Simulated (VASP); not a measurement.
Here is a VASP 6.6.1 calculation.

The input INCAR:

```
SYSTEM = Si21H8Cl4
PREC = Accurate
ENCUT = 400
EDIFF = 1E-6
ISMEAR = 0
SIGMA = 0.05
LREAL = Auto
LASPH = .True.
NELM = 120
ALGO = Normal
ISIF = 2
LWAVE = .False.
LCHARG = .False.
GGA = CA
NBANDS = 82
GGA_COMPAT = .False.
NELMDL = -8
```

Contents of KPOINTS:

```
Automatic mesh
0
Gamma
  2 2 1
  0 0 0
```

POSCAR

```
Si21H8Cl4
1.0
    7.6791800000      0.0000000000      0.0000000000
    0.0000000000      7.6791800000      0.0000000000
    0.0000000000      0.0000000000     20.2555000000
H Si Cl
8 21 4
Direct
    0.4093920184      0.0000000000      0.0493693071
    0.0906079816      0.0000000000      0.0493693071
    0.9093920184      0.0000000000      0.0493693071
    0.5906079816      0.0000000000      0.0493693071
    0.4093920184      0.5000000000      0.0493693071
    0.0906079816      0.5000000000      0.0493693071
    0.9093920184      0.5000000000      0.0493693071
    0.5906079816      0.5000000000      0.0493693071
    0.2500000000      0.0000000000      0.0920983930
    0.7500000000      0.0000000000      0.0920983930
    0.2500000000      0.5000000000      0.0920983930
    0.7500000000      0.5000000000      0.0920983930
    0.2541862543      0.2503984800      0.1543055960
    0.7532387573      0.2497060884      0.1556253857
    0.2491262088      0.7498545418      0.1591120436
    0.7488623785      0.7494263710      0.1607256301
    0.0057719704      0.2436754966      0.2179058527
    0.5021847385      0.2422173982      0.2198011898
    0.0017837842      0.7535407426      0.2275574042
    0.4955275173      0.7530676452      0.2282555849
    0.0139833941      0.0098843887      0.2912479080
    0.4794291838      0.0081482658      0.2931033053
    0.0059353994      0.4900049224      0.2872558564
    0.4819831024      0.4905212536      0.2890314729
    0.2445162114      0.0605549030      0.3659867690
    0.7481880878      0.0813243081      0.3404785861
    0.2423689769      0.3630118059      0.3421652884
    0.7438296797      0.3729916475      0.3184902372
    0.0196174592      0.4678767785      0.5015785836
    0.2696350392      0.4978443011      0.4406840117
   -0.0935055566      0.7054909509      0.4807156575
   -0.1392918254      0.2563703416      0.4400248821
    0.1345268635      0.4906101954      0.5935054183
```

Potentials or basis: VASP PAW LDA potentials, release 64 (H, Si, Cl).

Launch:

```bash
$ cat potpaw_LDA.64/H/POTCAR potpaw_LDA.64/Si/POTCAR potpaw_LDA.64/Cl/POTCAR > POTCAR
$ mpirun -np 1 vasp_std > vasp.out
```

Problem. Estimate the largest force.

Solution. 0.498 eV/Å.

Problem. Predict the band gap on the k mesh.

Solution. 0.63 eV (least direct gap 0.80 eV).

Forces on the atoms (eV/Å):
```
H   -0.465 -0.110 -0.062
H    0.436 -0.052 -0.033
H   -0.430 -0.104 -0.018
H    0.440 -0.071 -0.015
H   -0.486  0.097 -0.055
H    0.463  0.052 -0.032
H   -0.456  0.083 -0.009
H    0.458  0.064 -0.008
Si   0.075 -0.203 -0.056
Si  -0.035 -0.228  0.166
Si   0.050  0.242 -0.069
Si  -0.036  0.199  0.193
Si   0.003  0.013  0.001
Si   0.003 -0.004 -0.001
Si   0.002 -0.010  0.000
Si  -0.001  0.003  0.002
Si  -0.009 -0.008 -0.007
Si   0.016 -0.005 -0.005
Si   0.001  0.000  0.002
Si   0.000  0.000  0.001
Si  -0.009 -0.010  0.002
Si   0.007 -0.012  0.005
Si   0.004  0.014  0.016
Si  -0.002  0.014  0.004
Si   0.000  0.005  0.007
Si   0.003 -0.024  0.018
Si  -0.001  0.002 -0.009
Si  -0.004 -0.005 -0.001
Si   0.018  0.008  0.061
Cl   0.008  0.005  0.013
Cl   0.001  0.011 -0.044
Cl  -0.043 -0.007 -0.068
Cl  -0.012  0.042 -0.003
```

Caveat: there is no dipole correction, which matters where the two faces differ.

The LDA single point behind this (33 atoms in its input) took 15 min of wall time on one MPI rank of virtual AMD Turin. The host was shared with other jobs, which can slow a run.
